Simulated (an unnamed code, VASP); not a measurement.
One calculation of P, two programs

The input INCAR:

```
SYSTEM = P
PREC     = Accurate       ! precision mode
ENCUT    = 520            ! plane-wave cutoff, eV
EDIFF    = 1E-6           ! SCF threshold, eV
ISMEAR   = 0              ! smearing method
SIGMA    = 0.1            ! smearing width, eV
LREAL    = .False.        ! projectors in reciprocal space
LASPH    = .True.         ! aspherical terms in the spheres
NELM     = 100            ! most SCF steps
ALGO     = Normal         ! electronic algorithm
ISIF     = 2              ! what is computed and relaxed
LWAVE    = .False.        ! write WAVECAR
LCHARG   = .True.         ! write CHGCAR
GGA      = PE             ! functional
LELF     = .True.         ! ELF
LVHAR    = .True.       
NBANDS   = 8              ! bands
```

KPOINTS

```
Automatic mesh
0
Gamma
  8 8 4
  0 0 0
```

Contents of POSCAR:

```
P
1.0
    2.2127766300      0.0000000000      0.0000000000
    0.0000000000      2.2127766300      0.0000000000
    0.0000000000      0.0000000000      3.7833480700
P
1
Direct
    0.0000000000      0.0000000000      0.5000000000
```

Input for the unnamed code:

```yaml
crystal:
  lattice:
    - [2.21277663, 0.0, 0.0]
    - [0.0, 2.21277663, 0.0]
    - [0.0, 0.0, 3.78334807]
  atoms:
    - { symbol: P, position: [0.0, 0.0, 0.5] }
basis:
  ecutwfc: 420
kpoints:
  mp_grid: { grid: [8, 8, 4] }
hamiltonian:
  xc: pbe
scf:
  occupations: { method: gaussian, width: 0.1 }
  lower_state_search: "off"
output:
  forces: true
  stress: true
  eigenvalues: true
```

Alike in both runs: task single point; functional PBE; k mesh 8 × 8 × 4; occupations gaussian, width 0.1 eV; no spin polarisation.

```csv
,VASP,unnamed code
version,VASP 6.6.1,unnamed code
potentials or method,"VASP PAW PBE potentials, release 64 (P)","scalar-relativistic, plane waves, PAW"
plane-wave cutoff (eV),520,420
valence electrons in the cell,5,5
```

```csv
,VASP,unnamed code,unnamed code less VASP
gap on the k mesh at the Fermi level (eV),none,none,-
pressure (GPa),8.0,8.4,+0.32
"traceless stress, the component that is largest in VASP (GPa)",-9.06,-9.39,-0.329
```

A gap of «none» marks a metal or a gap that the smearing closes. With one functional, cell and mesh, what is left measures potentials, basis and numerics.

The k mesh is coarse, so the values compare programs but aren't converged.

Time and hardware:

- unnamed code: 0.62 s of wall time on 1 thread of an Intel Xeon Platinum 8375C (Ice Lake), started by `dft run input.yaml --threads 1 --pin off --max-ram 2048MiB --backend cpu --events-out ev --progress --plain --runs-dir out`.

Each run was timed once on a host shared with other jobs, which can slow it. A time includes anything else that the run computed. The unnamed code was a development build. These times show the scale of the cost.
